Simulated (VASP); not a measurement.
GdO: single point with PBEsol+U

GdO:

```xyz
2
Lattice="0.0000 2.7000 2.7000 2.7000 0.0000 2.7000 2.7000 2.7000 0.0000" Properties=species:S:1:pos:R:3 pbc="T T T"
Gd    0.0000    0.0000    0.0000
O     1.3500    1.3500    1.3500
```

- Program: VASP 6.6.1
- Task: single point
- Functional: PBEsol
- Potentials or basis: VASP PAW PBE potentials, release 64 (Gd, O)
- Cutoff: 600 eV
- k mesh: 6 × 6 × 6
- Occupations: gaussian, width 0.05 eV
- Spin: collinear spin
- Starting moments: [7.31, -0.57] μB
- Fixed moment: 5.25 μB
- Hubbard terms: Gd f U = 8.0 eV

```json
{
  "Pressure": "0.2 GPa",
  "Net moment": "5.25 μB per cell",
  "Site moments": "Gd +6.52; O -0.44 μB",
  "Valence electrons inside the program's atomic spheres": "Gd 15.16; O 4.94"
}
```

Eigenvalues of the final occupation matrices:
```
    site  spin  trace                         eigenvalues
site 1 f     1   6.94  0.99 0.99 0.99 0.99 0.99 0.99 0.99
site 1 f     2   0.06  0.00 0.00 0.00 0.01 0.01 0.01 0.04
```

Run time: 2.5 min on 1 thread of Intel(R) Xeon(R) Processor (Emerald Rapids), with other jobs on the host, peak memory 0.22 GiB.

Caveat: the moment is held away from its start; the PAW data sets were made with another functional, which shifts forces and pressure a little; spin-orbit coupling is left out, which moves the levels of the heavy elements; the total moment is fixed, so each spin has its own Fermi level and the state may be an excited one; a cell with one magnetic atom can't hold antiferromagnetic order, which such compounds often take.
